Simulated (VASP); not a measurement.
# BN (P6_3/mmc) in VASP: a series of runs, part 2 of 2

VASP 6.6.1. Earlier steps stand in the parts before.

### 4 Elastic constants, PBEsol

This run uses another cell than the first one, of 8.67 Å³/atom, 1.098 times its volume.

Input file INCAR:

```
PREC     = Accurate       # precision mode
ENCUT    = 600            # plane-wave cutoff, eV
EDIFF    = 1E-8           # SCF threshold, eV
ISMEAR   = 0              # smearing method
SIGMA    = 0.01           # smearing width, eV
LREAL    = False          # projectors in reciprocal space
LASPH    = True           # aspherical terms in the spheres
NELM     = 100            # most SCF steps
ALGO     = Normal         # electronic algorithm
ISIF     = 3              # what is computed and relaxed
LWAVE    = False          # write WAVECAR
LCHARG   = False          # write CHGCAR
GGA      = PS             # functional
NBANDS   = 16             # bands
IBRION   = 6              # ionic algorithm
NFREE    = 2            
POTIM    = 0.015          # step
NSW      = 1              # ionic steps
```

Input file KPOINTS:

```
Automatic mesh
0
Gamma
  10 10 4
```

Input file POSCAR:

```
BN
1.0
    2.5003259406      0.0000000000      0.0000000000
   -1.2501629703      2.1653457823      0.0000000000
    0.0000000000      0.0000000000      6.4040907694
B N
2 2
Direct
    0.3333333333      0.6666666667      0.2500000000
    0.6666666667      0.3333333333      0.7500000000
    0.3333333333      0.6666666667      0.7500000000
    0.6666666667      0.3333333333      0.2500000000
```

Potentials or basis: VASP PAW PBE potentials, release 64 (B, N).

Started as:

```bash
$ cat potpaw_PBE.64/B/POTCAR potpaw_PBE.64/N/POTCAR > POTCAR
$ mpirun -np 1 vasp_std > vasp.out
```

OUTCAR:

```text
PREC = Accurate
   ENCUT = 600
   EDIFF = 1E-8
   ISMEAR = 0
   LREAL = False
   LASPH = True
   NELM = 100
   ISIF = 3
   GGA = PS
   IBRION = 6
   NFREE = 2
   POTIM = 0.015
   NSW = 1

 ion  position               nearest neighbor table
   1  0.333  0.667  0.250-   4 1.44   4 1.44   4 1.44
   2  0.667  0.333  0.750-   3 1.44   3 1.44   3 1.44
   3  0.333  0.667  0.750-   2 1.44   2 1.44   2 1.44
   4  0.667  0.333  0.250-   1 1.44   1 1.44   1 1.44

  LATTYP: Found a hexagonal cell.
 ALAT       =     2.5003259406
 C/A-ratio  =     2.5613023748

  Lattice vectors:

 A1 = (   2.5003259406,   0.0000000000,   0.0000000000)
 A2 = (  -1.2501629703,   2.1653457823,   0.0000000000)
 A3 = (   0.0000000000,   0.0000000000,   6.4040907694)

[... 902 lines left out ...]

 INTERNAL STRAIN TENSOR FOR ION    4 for displacements in x,y,z  (eV/Angst):
          X           Y           Z          XY          YZ          ZX
  --------------------------------------------------------------------------------
  x     0.00000     0.00000     0.00000    13.69083     0.00000     0.00000
  y    13.69083   -13.69083     0.00000    -0.00000     0.00000     0.00000
  z    -0.00000     0.00000     0.00000     0.00000     0.00000     0.00000

 Eigenvectors and eigenvalues of the dynamical matrix
 ----------------------------------------------------

   1 f  =   41.084439 THz   258.141143 2PiTHz 1370.429371 cm-1   169.911510 meV
             X         Y         Z           dx          dy          dz
     -0.000000  1.443564  1.601023    -0.530766   -0.000150    0.000000
      1.250163  0.721782  4.803068     0.530766    0.000150    0.000000
     -0.000000  1.443564  4.803068    -0.467212   -0.000132    0.000000
      1.250163  0.721782  1.601023     0.467212    0.000132    0.000000
[... 71 lines left out ...]
  12 f/i=    0.000713 THz     0.004479 2PiTHz    0.023778 cm-1     0.002948 meV
             X         Y         Z           dx          dy          dz
     -0.000000  1.443564  1.601023    -0.414959    0.213679   -0.000000
      1.250163  0.721782  4.803068    -0.414959    0.213679   -0.000000
     -0.000000  1.443564  4.803068    -0.472245    0.243177   -0.000000
      1.250163  0.721782  1.601023    -0.472245    0.243177   -0.000000

--------------------------------------------------------------------------------------------------------

 ELASTIC MODULI CONTR FROM IONIC RELAXATION (kBar)
 Direction    XX          YY          ZZ          XY          YZ          ZX
 --------------------------------------------------------------------------------
 XX        -420.0913    420.0913     -0.0000      0.0000      0.0000      0.0000
 YY         420.0913   -420.0913      0.0000     -0.0000      0.0000      0.0000
 ZZ          -0.0000      0.0000     -0.0000      0.0000      0.0000      0.0000
 XY           0.0000     -0.0000      0.0000   -420.0913      0.0000      0.0000
 YZ           0.0000      0.0000      0.0000      0.0000      0.0000      0.0000
 ZX           0.0000      0.0000      0.0000      0.0000      0.0000      0.0000
 --------------------------------------------------------------------------------

 TOTAL ELASTIC MODULI (kBar)
 Direction    XX          YY          ZZ          XY          YZ          ZX
 --------------------------------------------------------------------------------
 XX        9155.7502   2176.3065     25.1575      0.0000     -0.0000      0.0000
 YY        2176.3065   9155.7502     25.1575     -0.0000     -0.0000      0.0000
 ZZ          25.1575     25.1575    328.3603      0.0000      0.0000      0.0000
 XY           0.0000     -0.0000     -0.0000   3489.7218      0.0000     -0.0000
 YZ          -0.0000     -0.0000      0.0000     -0.0000     57.3380      0.0000
 ZX          -0.0000      0.0000     -0.0000     -0.0000      0.0000     57.3397
 --------------------------------------------------------------------------------
```

OSZICAR:

```text
N       E                     dE             d eps       ncg     rms          rms(c)
DAV:   1     0.563407000789E+02    0.56341E+02   -0.87759E+03  1344   0.105E+03
DAV:   2    -0.362615367158E+02   -0.92602E+02   -0.83480E+02  1864   0.246E+02
DAV:   3    -0.399492287640E+02   -0.36877E+01   -0.36698E+01  1792   0.482E+01
DAV:   4    -0.399714092930E+02   -0.22181E-01   -0.22175E-01  1656   0.396E+00
[... 233 lines left out ...]
DAV:   3    -0.365581272549E+02    0.70901E-03   -0.15967E-03  2008   0.379E-01    0.385E-02
DAV:   4    -0.365581583038E+02   -0.31049E-04   -0.35053E-04  1904   0.127E-01    0.106E-02
DAV:   5    -0.365581592319E+02   -0.92812E-06   -0.23173E-06  2144   0.130E-02    0.453E-03
DAV:   6    -0.365581595191E+02   -0.28721E-06   -0.47975E-07  2040   0.554E-03    0.745E-04
DAV:   7    -0.365581595274E+02   -0.83000E-08   -0.33444E-08  1944   0.153E-03
  21 F= -.36558160E+02 E0= -.36558160E+02  d E =-.293518-113
```

Wall time 11 min (1 thread of Intel Xeon Platinum 8375C at 2.90GHz (Ice Lake), shared host); peak memory 0.31 GiB.

What came out:

```yaml
Voigt_bulk_modulus: 259 GPa
Highest_phonon_frequency_at_Γ_LO-TO_splitting_left_out: 1370 cm⁻¹
```

Phonon frequencies in cm⁻¹ (negative: imaginary):
| q point | frequencies |
| --- | --- |
| (0.000, 0.000, 0.000) | 0 0 0 54 54 130 730 790 1370 1370 1370 1370 |

Elastic tensor in Voigt notation (GPa, in the Cartesian axes of the cell as first typed):
```
918 220   5   0   0   0
220 918   5   0   0   0
  5   5  35   0   0   0
  0   0   0   6   0   0
  0   0   0   0   6   0
  0   0   0   0   0 349
```

Clamped-ion elastic tensor (GPa):
```
960 178   5   0   0   0
178 960   5   0   0   0
  5   5  35   0   0   0
  0   0   0   6   0   0
  0   0   0   0   6   0
  0   0   0   0   0 391
```

Note on the elastic constants: the pressures along x, y and z are 2.3, 2.3 and 1.7 GPa, from the first "in kB" line of OUTCAR. By the convention of its IBRION = 6 tables, VASP leaves the pressure out of the nine constants of the upper-left block (C11, C12, …, C33). The slopes of stress against strain, which give the moduli and decide stability, include it. So each of those nine had the mean of the pressures along its two axes added, and the others, such as C44, are unchanged. For a stress that isn't hydrostatic this is approximate, and the constants may still be off by about 0.62 GPa. That makes C11 918 GPa in place of 916, and the Voigt bulk modulus 259 GPa in place of 257. The table in the OUTCAR excerpt is as VASP printed it.

Caveat: the cell is under stress, which shifts elastic constants; the PAW data sets were made with another functional, which shifts forces and pressure a little; this functional lacks dispersion, which binds the layers, so the pressure and a relaxed spacing across them are unreliable.
